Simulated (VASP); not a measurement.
# Hf7S (Fm-3m) in VASP: further runs

The runs below take Hf7S through single point, with PBE.

Program: VASP 6.6.1. These are calculated values, not measurements. Logs are shortened: lines on timing, memory, paths and dates and some standing lists are left out, and cuts for length are marked.

**1. The cell of the first run**

The structure is cubic, space group Fm-3m (No. 225). Conventional cell: a = 8.783 Å, b = 8.783 Å, c = 8.783 Å, α = 90.00°, β = 90.00°, γ = 90.00°. Hf (site symmetry mmm) has 10 Hf at 3.11 Å and 2 S at 3.11 Å within 4.1 Å. Within 4.1 Å of Hf (site symmetry m-3m) lie 12 Hf at 3.11 Å. S (site symmetry m-3m) has 12 Hf at 3.11 Å within 4.1 Å.

The cell was generated, and may not be a known phase.

**2. Single point, PBE**

Contents of INCAR:

```
SYSTEM = Hf7S
PREC = Accurate ; ENCUT = 500
EDIFF = 1E-6 ; ISMEAR = 0
SIGMA = 0.2 ; LREAL = .False.
LASPH = .True. ; NELM = 120
ALGO = Normal ; ISIF = 2
LWAVE = .False. ; LCHARG = .True.
GGA = PE ; LELF = .True.
LVHAR = .True. ; NBANDS = 48
GGA_COMPAT = .False.
```

Contents of KPOINTS:

```
Automatic mesh
0
Gamma
  3 3 3
  0 0 0
```

Contents of POSCAR:

```
Hf7S
1.0
    0.0000000000      4.3917347213      4.3917347213
    4.3917347213      0.0000000000      4.3917347213
    4.3917347213      4.3917347213      0.0000000000
Hf S
7 1
Direct
    0.5000000000      0.0000000000      0.0000000000
    0.0000000000      0.5000000000      0.5000000000
    0.0000000000      0.5000000000      0.0000000000
    0.5000000000      0.0000000000      0.5000000000
    0.0000000000      0.0000000000      0.5000000000
    0.5000000000      0.5000000000      0.0000000000
    0.0000000000      0.0000000000      0.0000000000
    0.5000000000      0.5000000000      0.5000000000
```

Potentials or basis: VASP PAW PBE potentials, release 64 (Hf_pv, S).

The run is started by

```sh
$ cat potpaw_PBE.64/Hf_pv/POTCAR potpaw_PBE.64/S/POTCAR > POTCAR
$ mpirun -np 1 vasp_std > vasp.out
```

OUTCAR:

```text
SYSTEM = Hf7S
   PREC = Accurate
   ENCUT = 500
   EDIFF = 1E-6
   ISMEAR = 0
   LREAL = .False.
   LASPH = .True.
   NELM = 120
   ISIF = 2
   GGA = PE

 ion  position               nearest neighbor table
   1  0.500  0.000  0.000-   4 3.11   6 3.11   7 3.11   4 3.11   5 3.11   8 3.11   3 3.11   6 3.11
                             8 3.11   3 3.11   5 3.11   7 3.11
   2  0.000  0.500  0.500-   3 3.11   5 3.11   8 3.11   3 3.11   6 3.11   7 3.11   4 3.11   5 3.11
                             7 3.11   4 3.11   6 3.11   8 3.11
   3  0.000  0.500  0.000-   2 3.11   6 3.11   7 3.11   2 3.11   5 3.11   8 3.11   1 3.11   5 3.11
                             7 3.11   1 3.11   6 3.11   8 3.11
   4  0.500  0.000  0.500-   1 3.11   5 3.11   8 3.11   1 3.11   6 3.11   7 3.11   2 3.11   6 3.11
                             8 3.11   2 3.11   5 3.11   7 3.11
   5  0.000  0.000  0.500-   2 3.11   4 3.11   7 3.11   1 3.11   3 3.11   7 3.11   2 3.11   3 3.11
                             8 3.11   1 3.11   4 3.11   8 3.11
   6  0.500  0.500  0.000-   1 3.11   3 3.11   8 3.11   2 3.11   4 3.11   8 3.11   1 3.11   4 3.11
                             7 3.11   2 3.11   3 3.11   7 3.11
   7  0.000  0.000  0.000-   1 3.11   3 3.11   5 3.11   2 3.11   4 3.11   5 3.11   2 3.11   3 3.11
                             6 3.11   1 3.11   4 3.11   6 3.11
   8  0.500  0.500  0.500-   2 3.11   4 3.11   6 3.11   1 3.11   3 3.11   6 3.11   1 3.11   4 3.11
                             5 3.11   2 3.11   3 3.11   5 3.11

  LATTYP: Found a face centered cubic cell.
 ALAT       =     8.7834694426

  Lattice vectors:

 A1 = (   0.0000000000,   4.3917347213,   4.3917347213)
 A2 = (   4.3917347213,   0.0000000000,   4.3917347213)
 A3 = (   4.3917347213,   4.3917347213,   0.0000000000)

Analysis of symmetry for initial positions (statically):
=====================================================================
 Subroutine PRICEL returns:
 Original cell was already a primitive cell.

 Routine SETGRP: Setting up the symmetry group for a
 face centered cubic supercell.

 Subroutine GETGRP returns: Found 48 space group operations
 (whereof 48 operations were pure point group operations)
 out of a pool of 48 trial point group operations.

The static configuration has the point symmetry O_h .

Analysis of symmetry for dynamics (positions and initial velocities):
=====================================================================
 Subroutine PRICEL returns:
 Original cell was already a primitive cell.

 Routine SETGRP: Setting up the symmetry group for a
 face centered cubic supercell.

 Subroutine GETGRP returns: Found 48 space group operations
 (whereof 48 operations were pure point group operations)
 out of a pool of 48 trial point group operations.

The dynamic configuration has the point symmetry O_h .

 Subroutine INISYM returns: Found 48 space group operations
 (whereof 48 operations are pure point group operations),
 and found     1 'primitive' translations

----------------------------------------------------------------------------------------

                                     Primitive cell

  volume of cell :     169.4097

  direct lattice vectors                    reciprocal lattice vectors
     0.000000000  4.391734721  4.391734721    -0.113850228  0.113850228  0.113850228
     4.391734721  0.000000000  4.391734721     0.113850228 -0.113850228  0.113850228
     4.391734721  4.391734721  0.000000000     0.113850228  0.113850228 -0.113850228

  length of vectors
     6.210850805  6.210850805  6.210850805     0.197194380  0.197194380  0.197194380

  position of ions in fractional coordinates (direct lattice)
     0.500000000  0.000000000  0.000000000
     0.000000000  0.500000000  0.500000000
     0.000000000  0.500000000  0.000000000
     0.500000000  0.000000000  0.500000000
     0.000000000  0.000000000  0.500000000
     0.500000000  0.500000000  0.000000000
     0.000000000  0.000000000  0.000000000
     0.500000000  0.500000000  0.500000000

  ion indices of the primitive-cell ions
   primitive index   ion index
                 1           1
                 2           2
                 3           3
                 4           4
                 5           5
                 6           6
                 7           7
                 8           8

----------------------------------------------------------------------------------------

 KPOINTS: Automatic mesh

Automatic generation of k-mesh.
 Grid dimensions read from file:
 generate k-points for:    3    3    3

 Generating k-lattice:

  Cartesian coordinates                     Fractional coordinates (reciprocal lattice)
    -0.037950076  0.037950076  0.037950076     0.333333333  0.000000000  0.000000000
     0.037950076 -0.037950076  0.037950076     0.000000000  0.333333333  0.000000000
     0.037950076  0.037950076 -0.037950076     0.000000000  0.000000000  0.333333333

  Length of vectors
     0.065731460  0.065731460  0.065731460

  Shift w.r.t. Gamma in fractional coordinates (k-lattice)
     0.000000000  0.000000000  0.000000000

 Subroutine IBZKPT returns following result:
 ===========================================

 Found      4 irreducible k-points:

 Following reciprocal coordinates:
            Coordinates               Weight
  0.000000  0.000000  0.000000      1.000000
  0.333333  0.000000  0.000000      8.000000
  0.333333  0.333333  0.000000      6.000000
 -0.333333  0.333333  0.000000     12.000000
   k-points           NKPTS =      4   k-points in BZ     NKDIM =      4   number of bands    NBANDS=     48
   number of dos      NEDOS =    301   number of ions     NIONS =      8
   total plane-waves  NPLWV = 110592
   dimension x,y,z NGX =    48 NGY =   48 NGZ =   48
   dimension x,y,z NGXF=    96 NGYF=   96 NGZF=   96
   ions per type =               7   1
   NGX,Y,Z   is equivalent  to a cutoff of  12.85, 12.85, 12.85 a.u.
   NGXF,Y,Z  is equivalent  to a cutoff of  25.70, 25.70, 25.70 a.u.
 SYSTEM =  Hf7S
   PREC   = accura    normal or accurate (medium, high low for compatibility)
   ISTART =      0    job   : 0-new  1-cont  2-samecut
   ICHARG =      2    charge: 1-file 2-atom 10-const
   ISPIN  =      1    spin polarized calculation?
   LNONCOLLINEAR =      F non collinear calculations
   LSORBIT =      F    spin-orbit coupling
   LASPH  =      T    aspherical Exc in radial PAW
   ENCUT  =  500.0 eV  36.75 Ry    6.06 a.u.  11.32 11.32 11.32*2*pi/ulx,y,z
   NELM   =    120;   NELMIN=  2; NELMDL= -5     # of ELM steps
   EDIFF  = 0.1E-05   stopping-criterion for ELM
   LREAL  =      F    real-space projection
   EDIFFG = 0.1E-04   stopping-criterion for IOM
   NSW    =      0    number of steps for IOM
   IBRION =     -1    ionic relax: 0-MD 1-quasi-New 2-CG
   NFREE  =      0    steps in history (QN), initial steepest desc. (CG)
   ISIF   =      2    stress and relaxation
   ISYM   =      2    0-nonsym 1-usesym 2-fastsym
   POTIM  = 0.5000    time-step for ionic-motion
   TEBEG  =    0.0;   TEEND  =   0.0 temperature during run
   PSTRESS=    0.0 pullay stress
   NELECT =      76.0000    total number of electrons
   NUPDOWN=      -1.0000    fix difference up-down
   EMIN   =  10.00;   EMAX   =-10.00  energy-range for DOS
   EFERMI =   0.00;   METHOD = LEGACY
   ISMEAR =     0;   SIGMA  =   0.20  broadening in eV -4-tet -1-fermi 0-gaus
   EFERMI_NEDOS =   21; number of points for ismear=-14 and -15
   IALGO  =     38    algorithm
   IMIX   =      4    mixing-type and parameters
     AMIX     =   0.40;   BMIX     =  1.00
     AMIX_MAG =   1.60;   BMIX_MAG =  1.00
  volume/ion in A,a.u.               =      21.18       142.90
  Fermi-wavevector in a.u.,A,eV,Ry     =   1.253237  2.368275 21.369356  1.570603
  Thomas-Fermi vector in A             =   2.387100
   LORBIT       =      0    0 simple, 1 ext, 2 COOP (PROOUT), +10 PAW based schemes
   GGA     = PE    functional components
   LHFCALC =     F    Hartree Fock is set to
   AEXX    =    0.0000 exact exchange contribution
   IVDW    =     0    specifies the selected vdW correction
   LEPSILON=     F    determine dielectric tensor
   LRPA    =     F    only Hartree local field effects (RPA)
 non-spin polarized calculation
 Gauss-broadening in eV      SIGMA  =   0.20
  energy-cutoff  :      500.00
  volume of cell :      169.41
 maximum number of plane-waves:      4320
 NGX is ok and might be reduce to    48

 number of electron      76.0000009 magnetization

 Free energy of the ion-electron system (eV)
  ---------------------------------------------------
  ext. energy  EPLUGINS =         0.00000000
  ---------------------------------------------------
  free energy    TOTEN  =       -73.57796451 eV

  energy without entropy =      -73.26550535  energy(sigma->0) =      -73.42173493

 E-fermi :   5.2923     XC(G=0): -11.3286

 val. band max:        5.2913090931   @ k =  -0.3333   0.3333   0.0000
 cond. band min:       5.2952853806   @ k =   0.3333   0.0000   0.0000
 fundamental gap:      0.0039762875
 Fermi energy:         5.2923112813

 k-point     1 :       0.0000    0.0000    0.0000
  band No.  band energies     occupation
      1     -25.5879      2.00000
      2     -25.5879      2.00000
      3     -25.5879      2.00000
      4     -25.5565      2.00000
      5     -25.4940      2.00000
      6     -25.4940      2.00000
[... 40 lines left out ...]
     47       7.5459      0.00000
     48       7.5459      0.00000

 k-point     2 :       0.3333    0.0000    0.0000
  band No.  band energies     occupation
      1     -25.5165      2.00000
      2     -25.4948      2.00000
      3     -25.4948      2.00000
      4     -25.4789      2.00000
      5     -25.4003      2.00000
      6     -25.4003      2.00000
[... 40 lines left out ...]
     47       7.7623      0.00000
     48       7.7625      0.00000

 k-point     3 :       0.3333    0.3333    0.0000
  band No.  band energies     occupation
      1     -25.5059      2.00000
      2     -25.4228      2.00000
      3     -25.4228      2.00000
      4     -25.3939      2.00000
      5     -25.3939      2.00000
      6     -25.3868      2.00000
[... 40 lines left out ...]
     47       7.3646      0.00000
     48       7.3646      0.00000

 k-point     4 :      -0.3333    0.3333    0.0000
  band No.  band energies     occupation
      1     -25.4546      2.00000
      2     -25.4053      2.00000
      3     -25.3868      2.00000
      4     -25.3538      2.00000
      5     -25.3080      2.00000
      6     -25.3032      2.00000
[... 40 lines left out ...]
     47       7.5615      0.00000
     48       7.8728      0.00000

------------------------ aborting loop because EDIFF is reached ----------------------------------------

  FORCE on cell =-STRESS in cart. coord.  units (eV):
  Direction    XX          YY          ZZ          XY          YZ          ZX
  --------------------------------------------------------------------------------------
  -------------------------------------------------------------------------------------
  Total       -0.6126397     -0.6126397     -0.6126397      0.0000000      0.0000000     -0.0000000
  in kB       -5.7939861     -5.7939861     -5.7939861      0.0000000      0.0000000     -0.0000000
  external PRESSURE =      -5.7939861 kB  Pullay stress =       0.0000000 kB

 VOLUME and BASIS-vectors are now :
 -----------------------------------------------------------------------------
  energy-cutoff  :      500.00
  volume of cell :      169.41
      direct lattice vectors                 reciprocal lattice vectors
     0.000000000  4.391734721  4.391734721    -0.113850228  0.113850228  0.113850228
     4.391734721  0.000000000  4.391734721     0.113850228 -0.113850228  0.113850228
     4.391734721  4.391734721  0.000000000     0.113850228  0.113850228 -0.113850228

 POSITION                                       TOTAL-FORCE (eV/Angst)
 -----------------------------------------------------------------------------------
      0.00000      2.19587      2.19587         0.000000     -0.000000      0.000000
      4.39173      2.19587      2.19587        -0.000000     -0.000000      0.000000
      2.19587      0.00000      2.19587         0.000000     -0.000000      0.000000
      2.19587      4.39173      2.19587        -0.000000     -0.000000     -0.000000
      2.19587      2.19587      0.00000         0.000000      0.000000      0.000000
      2.19587      2.19587      4.39173         0.000000      0.000000      0.000000
      0.00000      0.00000      0.00000         0.000000     -0.000000      0.000000
      4.39173      4.39173      4.39173         0.000000      0.000000     -0.000000
 -----------------------------------------------------------------------------------
    total drift:                                0.000000      0.000000      0.000000

  FREE ENERGIE OF THE ION-ELECTRON SYSTEM (eV)
  ---------------------------------------------------
  free  energy   TOTEN  =       -73.5779645081 eV

  energy  without entropy=      -73.2655053470  energy(sigma->0) =      -73.42173493
```

Wall time 56 s (1 thread of Intel Xeon (Emerald Rapids), shared host); peak memory 0.31 GiB.

What came out:

* Free energy: -73.5780 eV
* Pressure: -0.6 GPa
* Band gap on the k mesh: zero (bands 38 and 39 overlap by 1.18 eV)

Levels at points of the mesh, in eV from the Fermi level:
```csv
k point,band 33,band 34,band 35,band 36,band 37,band 38,band 39,band 40
"(0.00, 0.00, 0.00)",-1.84,-1.84,-1.84,-0.09,0.92,1.07,1.07,1.07
```

Caveat: the k points lie up to 0.41 Å⁻¹ apart, too coarse for converged energies and pressures of a metal; spin-orbit coupling is left out, which moves the levels of the heavy elements.

**3. Single point, PBE**

This run uses another cell than the first one, of 21.24 Å³/atom.

Contents of INCAR:

```
ALGO     = Normal         # electronic algorithm
EDIFF    = 1E-6           # SCF threshold, eV
ENCUT    = 500            # plane-wave cutoff, eV
GGA      = PE             # functional
GGA_COMPAT= False        
ISIF     = 2              # what is computed and relaxed
ISMEAR   = 0              # smearing method
LASPH    = True           # aspherical terms in the spheres
LCHARG   = False          # write CHGCAR
LREAL    = False          # projectors in reciprocal space
LWAVE    = False          # write WAVECAR
NBANDS   = 48             # bands
NELM     = 120            # most SCF steps
PREC     = Accurate       # precision mode
SIGMA    = 0.2            # smearing width, eV
```

Contents of KPOINTS:

```
k-points
0
Gamma
  3 3 3
```

Contents of POSCAR:

```
Hf7S
1.0
    0.0000000000      4.3963875742      4.3963875742
    4.3963875742      0.0000000000      4.3963875742
    4.3963875742      4.3963875742      0.0000000000
Hf S
7 1
Direct
    0.0000000000      0.0000000000      0.5000000000
    0.5000000000      0.0000000000      0.5000000000
    0.0000000000      0.5000000000      0.5000000000
    0.5000000000      0.5000000000      0.0000000000
    0.0000000000      0.5000000000      0.0000000000
    0.5000000000      0.0000000000      0.0000000000
    0.5000000000      0.5000000000      0.5000000000
    0.0000000000      0.0000000000      0.0000000000
```

Potentials or basis: VASP PAW PBE potentials, release 64 (Hf_pv, S).

The run is started by

```sh
$ cat potpaw_PBE.64/Hf_pv/POTCAR potpaw_PBE.64/S/POTCAR > POTCAR
$ mpirun -np 1 vasp_std > vasp.out
```

Run time: 54 s. Hardware: 1 thread of Intel Xeon 8481C, shared host; peak memory 0.31 GiB.

It converged, with:

```
Free energy            : -73.5756 eV
Pressure               : -0.9 GPa
Band gap on the k mesh : zero (bands 38 and 39 overlap by 1.18 eV)
```

Levels at points of the mesh, in eV from the Fermi level:
| k point | band 33 | band 34 | band 35 | band 36 | band 37 | band 38 | band 39 | band 40 |
| --- | --- | --- | --- | --- | --- | --- | --- | --- |
| (0.00, 0.00, 0.00) | -1.83 | -1.83 | -1.83 | -0.09 | 0.91 | 1.07 | 1.07 | 1.07 |

Caveat: the k points lie up to 0.41 Å⁻¹ apart, too coarse for converged energies and pressures of a metal; spin-orbit coupling is left out, which moves the levels of the heavy elements.

**4. Single point, PBE**

This run uses another cell than the first one, of 21.25 Å³/atom.

Contents of INCAR:

```
SYSTEM = Hf7S
PREC = Accurate
ENCUT = 500
EDIFF = 1E-6
ISMEAR = 0
SIGMA = 0.2
LREAL = .FALSE.
LASPH = .TRUE.
NELM = 120
ALGO = Normal
ISIF = 2
LWAVE = .FALSE.
LCHARG = .FALSE.
GGA = PE
NBANDS = 48
GGA_COMPAT = .FALSE.
```

Contents of KPOINTS:

```
regular mesh
0
G
  3 3 3
  0 0 0
```

Contents of POSCAR:

```
Hf7S
1.0
    0.0000000000      4.3967449068      4.3967449068
    4.3967449068      0.0000000000      4.3967449068
    4.3967449068      4.3967449068      0.0000000000
Hf S
7 1
Direct
    0.0000000000      0.5000000000      0.5000000000
    0.5000000000      0.5000000000      0.0000000000
    0.5000000000      0.0000000000      0.5000000000
    0.5000000000      0.0000000000      0.0000000000
    0.0000000000      0.5000000000      0.0000000000
    0.5000000000      0.5000000000      0.5000000000
    0.0000000000      0.0000000000      0.5000000000
    0.0000000000      0.0000000000      0.0000000000
```

The run is started by

```sh
$ cat potpaw_PBE.64/Hf_pv/POTCAR potpaw_PBE.64/S/POTCAR > POTCAR
$ mpirun -np 1 vasp_std > vasp.out
```

Run time: 58 s. Hardware: 1 thread of AMD EPYC (Zen 3), shared host; peak memory 0.28 GiB.

The run converged. Its results:

* Free energy: -73.5754 eV
* Pressure: -0.9 GPa
* Band gap on the k mesh: zero (bands 38 and 39 overlap by 1.18 eV)

Levels at points of the mesh, in eV from the Fermi level:
| k point | band 32 | band 33 | band 34 | band 35 | band 36 | band 37 | band 38 | band 39 | band 40 | band 41 |
| --- | --- | --- | --- | --- | --- | --- | --- | --- | --- | --- |
| (0.00, 0.00, 0.00) | -3.07 | -1.83 | -1.83 | -1.83 | -0.09 | 0.91 | 1.07 | 1.07 | 1.07 | 1.28 |

Caveat: the k points lie up to 0.41 Å⁻¹ apart, too coarse for converged energies and pressures of a metal; spin-orbit coupling is left out, which moves the levels of the heavy elements.

**5. The runs side by side**

| cell | gap on the mesh (eV) | pressure (GPa) |
| --- | --- | --- |
| a = 6.211 Å, angles 60.0°, 8 atoms | none | -0.6 |
| a = 6.217 Å, angles 60.0°, 8 atoms | none | -0.9 |
| a = 6.218 Å, angles 60.0°, 8 atoms | none | -0.9 |

Alike in all rows: task single point; level PBE; potentials or basis VASP PAW PBE potentials, release 64 (Hf_pv, S); no spin polarisation; k mesh 3 × 3 × 3; cutoff (eV) 500; smearing gaussian 0.2 eV.

Caveats: all runs use coarse meshes; spin-orbit coupling is left out, which moves the levels of the heavy elements.

Total energies depend on the potentials used, so only differences within one code and one set of settings carry meaning.
